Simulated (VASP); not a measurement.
# Li17Nb16O48 (a cell with a defect) in VASP: single point with PBE

Aim: the single point of Li17Nb16O48 (a cell with a defect) with PBE.

All numbers are computed with VASP 6.6.1; they aren't measurements. Logs are shortened: lines on timing, memory, paths and dates and some standing lists are left out, and cuts for length are marked.

**1. The cell of the first run**

The cell holds a defect, 81 atoms: a = 11.101 Å, b = 11.101 Å, c = 11.101 Å, α = 55.75°, β = 55.75°, γ = 55.75°.

**2. Single point, PBE**

Contents of INCAR:

```
SYSTEM = Li17Nb16O48
PREC = Accurate ; ENCUT = 650
EDIFF = 1E-6 ; ISMEAR = -1
SIGMA = 0.01 ; LREAL = Auto
LASPH = .True. ; NELM = 120
ALGO = Normal ; ISIF = 2
LWAVE = .False. ; LCHARG = .False.
GGA = PE ; NBANDS = 320
NELECT = 546.0 ; GGA_COMPAT = .False.
ISYM = -1
```

Contents of KPOINTS:

```
explicit points
1
Reciprocal
  0.25000000   0.25000000   0.25000000 1
```

Contents of POSCAR:

```
Li17Nb16O48
1.0
    5.1899002700      2.9963903200      9.3444465000
   -5.1899002700      2.9963903200      9.3444465000
    0.0000000000     -5.9927806400      9.3444465000
Li Nb O
17 16 48
Direct
    0.2937660700      0.4056980900      0.3498951600
    0.1223689100      0.1053777900      0.1004175700
    0.3627257100      0.3555344300      0.8569752200
    0.1066847800      0.1163523600      0.6079665300
    0.3628004000      0.8580264200      0.3586839600
    0.1111109200      0.6067442000      0.1120418500
    0.3569021600      0.8551069200      0.8677448500
    0.1129430800      0.6091550900      0.6043951900
    0.8649084600      0.3627283300      0.3595653500
    0.6106510600      0.1038233900      0.1140288100
    0.8626591100      0.3559768100      0.8576142500
    0.6124015500      0.1119007700      0.6049495800
    0.8621215000      0.8662044200      0.3511318300
    0.6102514200      0.6041330400      0.1148420600
    0.8596671700      0.8589076900      0.8611407500
    0.6048965000      0.6030671700      0.6119809200
    0.5111036100      0.2469729800      0.3487647600
    0.5018857500      0.4968886700      0.4982113800
    0.2524317500      0.2470842700      0.2499555200
    0.5054759400      0.4970307700      0.9989374900
    0.2499868200      0.2511870500      0.7446434300
    0.4988197800      0.9818541100      0.5140000000
    0.2506188200      0.7539813700      0.2474836700
    0.5017748400      0.9999612900      0.9973974700
    0.2497758000      0.7463688100      0.7514362600
    0.9860821200      0.5074736200      0.5049654600
    0.7768402300      0.2483643100      0.2379387500
    1.0072538100      0.4998768800      0.9936847600
    0.7491618000      0.2474597900      0.7509930000
    1.0022191700      0.9974597900      0.5034969100
    0.7525041600      0.7475391900      0.2465224900
    1.0021381100      0.9979552100      0.9974196600
    0.7508041400      0.7502911500      0.7510841500
    0.1324966700      0.3308778000      0.4446658900
    0.3253408500      0.4424206400      0.1455408400
    0.4463757400      0.1371401100      0.3294888300
    0.1978130800      0.0700984200      0.3937554400
    0.3925300200      0.1940810800      0.0716114900
    0.0759764500      0.3894576100      0.1936539700
    0.1425621800      0.3203927100      0.9421532900
    0.3218836000      0.4441146700      0.6390929500
    0.4460838700      0.1394335700      0.8205268500
    0.2008033000      0.0696981300      0.8839086500
    0.3900123200      0.2009879900      0.5632036300
    0.0690499600      0.3917911700      0.6942917200
    0.1413247300      0.8229697500      0.4455016000
    0.3226590200      0.9456790800      0.1405283900
    0.4444975000      0.6407453700      0.3215372800
    0.1837261700      0.5828206000      0.3928424000
    0.3905568500      0.6933089800      0.0735060900
    0.0729801500      0.8960259100      0.1907665900
    0.1416686500      0.8176747400      0.9466264900
    0.3152360000      0.9426840000      0.6452609900
    0.4456316500      0.6381752300      0.8235713700
    0.1979344100      0.5660351500      0.8923567700
    0.3908474400      0.6937649400      0.5734519900
    0.0703154900      0.8870424300      0.6970049300
    0.6423778800      0.3208202900      0.4440966400
    0.8269474100      0.4469279900      0.1401224800
    0.9533360700      0.1415844500      0.3171401900
    0.6947421900      0.0842692100      0.3792902600
    0.9028393100      0.1961825700      0.0605687000
    0.5888019300      0.3937075000      0.1849367600
    0.6414321400      0.3175396000      0.9475590400
    0.8129027400      0.4479911200      0.6443336200
    0.9458677300      0.1402952300      0.8198822400
    0.6964524800      0.0683517800      0.8904403600
    0.8921501900      0.1957059100      0.5712506800
    0.5714373000      0.3886036800      0.6955852000
    0.6393042400      0.8142193000      0.4496065400
    0.8226664500      0.9455629100      0.1407738900
    0.9422313400      0.6441247400      0.3202729500
    0.6964309400      0.5704560900      0.3883555500
    0.8929600700      0.6955430900      0.0677879500
    0.5728545600      0.8907747300      0.1947735400
    0.6414504400      0.8201127900      0.9441295700
    0.8214575400      0.9477869300      0.6375261200
    0.9465021900      0.6405943400      0.8182272100
    0.6965142100      0.5731870900      0.8851695900
    0.8859039700      0.7005906700      0.5695688000
    0.5703201800      0.8949687600      0.6920601600
```

Potentials or basis: VASP PAW PBE potentials, release 64 (Li_sv, Nb_sv, O).

Command:

```sh
> cat potpaw_PBE.64/Li_sv/POTCAR potpaw_PBE.64/Nb_sv/POTCAR potpaw_PBE.64/O/POTCAR > POTCAR
> mpirun -np 1 vasp_std > vasp.out
```

OUTCAR:

```text
SYSTEM = Li17Nb16O48
   PREC = Accurate
   ENCUT = 650
   EDIFF = 1E-6
   ISMEAR = -1
   LREAL = Auto
   LASPH = .True.
   NELM = 120
   ISIF = 2
   GGA = PE
   NELECT = 546.0
   ISYM = -1

 ion  position               nearest neighbor table
   1  0.294  0.406  0.350-  49 1.81  34 1.89  35 1.91  17 2.03  26 2.67
   2  0.122  0.105  0.100-  47 2.02  40 2.07  60 2.15  51 2.21  43 2.24  62 2.26
   3  0.363  0.356  0.857-  69 2.06  55 2.09  38 2.10  42 2.22  40 2.25  41 2.25
   4  0.107  0.116  0.608-  66 2.06  34 2.09  53 2.10  68 2.22  37 2.24
   5  0.363  0.858  0.359-  75 2.08  56 2.10  37 2.10  48 2.25  47 2.25  46 2.26
   6  0.111  0.607  0.112-  52 2.08  72 2.09  35 2.11  39 2.23  74 2.28  55 2.28
   7  0.357  0.855  0.868-  50 2.04  43 2.05  81 2.15  52 2.24  54 2.26
   8  0.113  0.609  0.604-  41 2.08  46 2.09  78 2.11  49 2.16  45 2.26
   9  0.865  0.363  0.360-  73 2.05  39 2.07  68 2.08  59 2.27
  10  0.611  0.104  0.114-  71 2.06  64 2.10  36 2.12  75 2.21  38 2.26
  11  0.863  0.356  0.858-  62 2.04  45 2.06  79 2.12  66 2.23  65 2.25  64 2.27
  12  0.612  0.112  0.605-  58 2.05  77 2.07  42 2.11  81 2.26  61 2.28
  13  0.862  0.866  0.351-  51 2.07  80 2.12  61 2.13  71 2.20  72 2.26
  14  0.610  0.604  0.115-  48 2.07  59 2.10  63 2.12  76 2.13  50 2.27
  15  0.860  0.859  0.861-  74 2.05  67 2.06  57 2.07  76 2.26  78 2.28
  16  0.605  0.603  0.612-  65 2.05  70 2.09  54 2.09  69 2.19  56 2.19  73 2.25
  17  0.511  0.247  0.349-  63 1.78  61 1.86  36 1.87  44 1.88   1 2.03  22 2.48  27 2.48
  18  0.502  0.497  0.498-  58 1.86  48 1.88  41 1.88  73 2.17  69 2.18  56 2.20
  19  0.252  0.247  0.250-  37 1.87  38 1.87  39 1.87  35 2.19  36 2.21  34 2.22
  20  0.505  0.497  0.999-  64 1.87  54 1.88  35 1.90  79 2.15  63 2.17  50 2.18
  21  0.250  0.251  0.745-  43 1.88  45 1.88  44 1.88  41 2.15  40 2.18  42 2.20
  22  0.499  0.982  0.514-  70 1.84  53 1.85  36 1.93  81 2.06  44 2.26  61 2.34  17 2.48
[... 42 lines left out ...]
  65  0.813  0.448  0.644-  26 1.86  16 2.05  29 2.17  11 2.25
  66  0.946  0.140  0.820-  32 1.88   4 2.06  29 2.17  11 2.23
  67  0.696  0.068  0.890-  29 1.88  15 2.06  24 2.14
  68  0.892  0.196  0.571-  29 1.88   9 2.08  30 2.17   4 2.22
  69  0.571  0.389  0.696-  29 1.88   3 2.06  18 2.18  16 2.19
  70  0.639  0.814  0.450-  22 1.84  16 2.09  31 2.20
  71  0.823  0.946  0.141-  32 1.88  10 2.06  31 2.19  13 2.20
  72  0.942  0.644  0.320-  26 1.88   6 2.09  31 2.14  13 2.26
  73  0.696  0.570  0.388-  31 1.88   9 2.05  18 2.17  16 2.25
  74  0.893  0.696  0.068-  31 1.87  15 2.05  28 2.18   6 2.28
  75  0.573  0.891  0.195-  31 1.88   5 2.08  24 2.18  10 2.21
  76  0.641  0.820  0.944-  24 1.88  14 2.13  33 2.13  15 2.26
  77  0.821  0.948  0.638-  30 1.87  12 2.07  33 2.17
  78  0.947  0.641  0.818-  28 1.89   8 2.11  33 2.14  15 2.28
  79  0.697  0.573  0.885-  33 1.86  11 2.12  20 2.15
  80  0.886  0.701  0.570-  33 1.88  13 2.12  26 2.12
  81  0.570  0.895  0.692-  33 1.92  22 2.06   7 2.15  12 2.26

IMPORTANT INFORMATION: All symmetrisations will be switched off!
NOSYMM: (Re-)initialisation of all symmetry stuff for point group C_1.

----------------------------------------------------------------------------------------

                                     Primitive cell

  volume of cell :     871.8911

  direct lattice vectors                    reciprocal lattice vectors
     5.189900270  2.996390320  9.344446500     0.096340965  0.055622482  0.035671811
    -5.189900270  2.996390320  9.344446500    -0.096340965  0.055622482  0.035671811
     0.000000000 -5.992780640  9.344446500     0.000000000 -0.111244964  0.035671811

  length of vectors
    11.100995458 11.100995458 11.100995459     0.116824313  0.116824313  0.116824313

  position of ions in fractional coordinates (direct lattice)
     0.293766070  0.405698090  0.349895160
     0.122368910  0.105377790  0.100417570
     0.362725710  0.355534430  0.856975220
     0.106684780  0.116352360  0.607966530
     0.362800400  0.858026420  0.358683960
     0.111110920  0.606744200  0.112041850
[... 73 lines left out ...]
     0.885903970  0.700590670  0.569568800
     0.570320180  0.894968760  0.692060160

  ion indices of the primitive-cell ions
   primitive index   ion index
                 1           1
                 2           2
                 3           3
                 4           4
                 5           5
                 6           6
[... 73 lines left out ...]
                80          80
                81          81

----------------------------------------------------------------------------------------

 KPOINTS: explicit points

Read explicit list of k-points.

 Found      1 k-points:

 Following reciprocal coordinates:
            Coordinates               Weight
  0.250000  0.250000  0.250000      1.000000
   k-points           NKPTS =      1   k-points in BZ     NKDIM =      1   number of bands    NBANDS=    320
   number of dos      NEDOS =    301   number of ions     NIONS =     81
   total plane-waves  NPLWV = 884736
   dimension x,y,z NGX =    96 NGY =   96 NGZ =   96
   dimension x,y,z NGXF=   192 NGYF=  192 NGZF=  192
   ions per type =              17  16  48
   NGX,Y,Z   is equivalent  to a cutoff of  14.38, 14.38, 14.38 a.u.
   NGXF,Y,Z  is equivalent  to a cutoff of  28.75, 28.75, 28.75 a.u.
 SYSTEM =  Li17Nb16O48
   PREC   = accura    normal or accurate (medium, high low for compatibility)
   ISTART =      0    job   : 0-new  1-cont  2-samecut
   ICHARG =      2    charge: 1-file 2-atom 10-const
   ISPIN  =      1    spin polarized calculation?
   LNONCOLLINEAR =      F non collinear calculations
   LSORBIT =      F    spin-orbit coupling
   LASPH  =      T    aspherical Exc in radial PAW
   ENCUT  =  650.0 eV  47.77 Ry    6.91 a.u.  23.08 23.08 23.08*2*pi/ulx,y,z
   NELM   =    120;   NELMIN=  2; NELMDL= -5     # of ELM steps
   EDIFF  = 0.1E-05   stopping-criterion for ELM
   LREAL  =      T    real-space projection
   EDIFFG = 0.1E-04   stopping-criterion for IOM
   NSW    =      0    number of steps for IOM
   IBRION =     -1    ionic relax: 0-MD 1-quasi-New 2-CG
   NFREE  =      0    steps in history (QN), initial steepest desc. (CG)
   ISIF   =      2    stress and relaxation
   ISYM   =     -1    0-nonsym 1-usesym 2-fastsym
   POTIM  = 0.5000    time-step for ionic-motion
   TEBEG  =    0.0;   TEEND  =   0.0 temperature during run
   PSTRESS=    0.0 pullay stress
   NELECT =     546.0000    total number of electrons
   NUPDOWN=      -1.0000    fix difference up-down
   EMIN   =  10.00;   EMAX   =-10.00  energy-range for DOS
   EFERMI =   0.00;   METHOD = LEGACY
   ISMEAR =    -1;   SIGMA  =   0.01  broadening in eV -4-tet -1-fermi 0-gaus
   EFERMI_NEDOS =   21; number of points for ismear=-14 and -15
   IALGO  =     38    algorithm
   IMIX   =      4    mixing-type and parameters
     AMIX     =   0.40;   BMIX     =  1.00
     AMIX_MAG =   1.60;   BMIX_MAG =  1.00
  volume/ion in A,a.u.               =      10.76        72.64
  Fermi-wavevector in a.u.,A,eV,Ry     =   1.400613  2.646776 26.690795  1.961718
  Thomas-Fermi vector in A             =   2.523557
   LORBIT       =      0    0 simple, 1 ext, 2 COOP (PROOUT), +10 PAW based schemes
   GGA     = PE    functional components
   LHFCALC =     F    Hartree Fock is set to
   AEXX    =    0.0000 exact exchange contribution
   IVDW    =     0    specifies the selected vdW correction
   LEPSILON=     F    determine dielectric tensor
   LRPA    =     F    only Hartree local field effects (RPA)
 non-spin polarized calculation
  energy-cutoff  :      650.00
  volume of cell :      871.89
 maximum number of plane-waves:     32841
 NGX is ok and might be reduce to    96
   NGX = 47   NGY = 47   NGZ = 47

 number of electron     546.0000008 magnetization

 Free energy of the ion-electron system (eV)
  ---------------------------------------------------
  ext. energy  EPLUGINS =         0.00000000
  ---------------------------------------------------
  free energy    TOTEN  =      -648.56714809 eV

  energy without entropy =     -648.56714809  energy(sigma->0) =     -648.56714809

 E-fermi :   3.6523     XC(G=0): -10.6788

 val. band max:        3.3729966863   @ k =   0.2500   0.2500   0.2500
 cond. band min:       6.9722424045   @ k =   0.2500   0.2500   0.2500
 fundamental gap:      3.5992457182
 Fermi energy:         3.6522978021

 k-point     1 :       0.2500    0.2500    0.2500
  band No.  band energies     occupation
      1     -50.9589      2.00000
      2     -50.8823      2.00000
      3     -50.8775      2.00000
      4     -50.8703      2.00000
      5     -50.8673      2.00000
      6     -50.8618      2.00000
[... 277 lines left out ...]
    284       7.3349      0.00000
    285       7.3630      0.00000
 [bands above 285 left out]

------------------------ aborting loop because EDIFF is reached ----------------------------------------

  FORCE on cell =-STRESS in cart. coord.  units (eV):
  Direction    XX          YY          ZZ          XY          YZ          ZX
  --------------------------------------------------------------------------------------
  -------------------------------------------------------------------------------------
  Total       -4.6104236     -5.0973122     -7.8616491      3.7657533      4.1399853     -1.9853232
  in kB       -8.4720630     -9.3667642    -14.4464790      6.9199064      7.6075908     -3.6482078
  external PRESSURE =     -10.7617687 kB  Pullay stress =       0.0000000 kB

 VOLUME and BASIS-vectors are now :
 -----------------------------------------------------------------------------
  energy-cutoff  :      650.00
  volume of cell :      871.89
      direct lattice vectors                 reciprocal lattice vectors
     5.189900270  2.996390320  9.344446500     0.096340965  0.055622482  0.035671811
    -5.189900270  2.996390320  9.344446500    -0.096340965  0.055622482  0.035671811
     0.000000000 -5.992780640  9.344446500     0.000000000 -0.111244964  0.035671811

 POSITION                                       TOTAL-FORCE (eV/Angst)
 -----------------------------------------------------------------------------------
     -0.58092     -0.00098      9.80568         0.028137      0.014370      0.018556
      0.08818      0.08064      3.06651        -0.003939     -0.000143     -0.000880
      0.03732     -2.98348     14.71970        -0.002288     -0.000555     -0.001974
     -0.05017     -2.97510      7.76527         0.004124      0.000672     -0.003109
     -2.57017      1.50856     14.75965         0.004949      0.000774      0.001187
     -2.57229      1.47953      7.75493         0.000657     -0.001771     -0.002374
[... 73 lines left out ...]
      0.96176      1.34046     20.14722         0.012704     -0.026238     -0.051039
     -1.68489      0.24321     20.15923         0.019892     -0.004699     -0.044645
 -----------------------------------------------------------------------------------
    total drift:                                0.012000     -0.006922      0.016403

  FREE ENERGIE OF THE ION-ELECTRON SYSTEM (eV)
  ---------------------------------------------------
  free  energy   TOTEN  =      -648.5671480884 eV

  energy  without entropy=     -648.5671480884  energy(sigma->0) =     -648.56714809
```

It took 20 min on 1 thread of AMD EPYC 9R45 (Zen 5), shared host; peak memory 1.6 GiB.

What came out:

* Free energy: -648.5671 eV
* Largest force: 0.191 eV/Å

Forces in eV/Å, atoms in the order of the input:
```
Li   0.028  0.014  0.019
Li  -0.004  0.000 -0.001
Li  -0.002 -0.001 -0.002
Li   0.004  0.001 -0.003
Li   0.005  0.001  0.001
Li   0.001 -0.002 -0.002
Li   0.000  0.004 -0.001
Li  -0.002  0.001 -0.001
Li   0.000  0.001 -0.004
Li  -0.003 -0.006 -0.005
Li   0.000  0.001 -0.006
Li   0.006 -0.002  0.003
Li   0.001 -0.006  0.000
Li  -0.001  0.001 -0.002
Li   0.000 -0.002  0.002
Li   0.001  0.004 -0.002
Li  -0.035 -0.009  0.068
Nb  -0.031  0.006  0.171
Nb  -0.007 -0.005  0.191
Nb  -0.023  0.042  0.166
Nb   0.003 -0.010  0.160
Nb  -0.046  0.053  0.133
Nb  -0.004 -0.011  0.166
Nb  -0.027  0.000  0.169
Nb  -0.036  0.005  0.149
Nb   0.016  0.025  0.159
Nb  -0.075 -0.010  0.124
Nb  -0.002 -0.010  0.153
Nb  -0.019 -0.003  0.170
Nb  -0.033  0.044  0.156
Nb  -0.019 -0.008  0.159
Nb  -0.013 -0.010  0.149
Nb  -0.020  0.033  0.166
O   -0.017 -0.010 -0.080
O    0.028  0.011 -0.085
O    0.022 -0.018 -0.101
O   -0.018 -0.026 -0.061
O    0.027  0.004 -0.057
O   -0.012  0.013 -0.062
O   -0.007  0.016 -0.041
O    0.017 -0.011 -0.051
O   -0.014 -0.004 -0.060
O   -0.018 -0.001 -0.043
O    0.008 -0.061 -0.053
O    0.003  0.017 -0.048
O    0.011  0.026 -0.062
O    0.024 -0.005 -0.058
O   -0.003 -0.014 -0.048
O   -0.061 -0.017 -0.028
O    0.018 -0.004 -0.051
O    0.006  0.021 -0.058
O    0.000  0.017 -0.052
O    0.021 -0.029 -0.046
O    0.003 -0.022 -0.047
O   -0.009  0.003 -0.052
O    0.019 -0.003 -0.064
O    0.025  0.002 -0.046
O    0.016  0.027 -0.056
O    0.032 -0.005 -0.050
O    0.017 -0.031 -0.038
O    0.060 -0.024 -0.050
O    0.026 -0.007 -0.049
O    0.015  0.066 -0.045
O    0.005  0.019 -0.057
O    0.019 -0.015 -0.054
O   -0.011 -0.007 -0.055
O   -0.014 -0.012 -0.057
O    0.021 -0.011 -0.059
O    0.010  0.017 -0.053
O    0.019  0.025 -0.050
O    0.016 -0.004 -0.053
O   -0.003 -0.015 -0.061
O   -0.014 -0.010 -0.051
O    0.014 -0.002 -0.045
O    0.017  0.018 -0.058
O    0.001  0.015 -0.047
O    0.015 -0.019 -0.051
O   -0.018 -0.012 -0.052
O   -0.013 -0.027 -0.065
O    0.013 -0.026 -0.051
O    0.020 -0.005 -0.045
```

Caveat: the cell carries a net charge on a neutralising background, which shifts energy and pressure; the cell is charged against a uniform background, so pressure and absolute levels hang on convention.
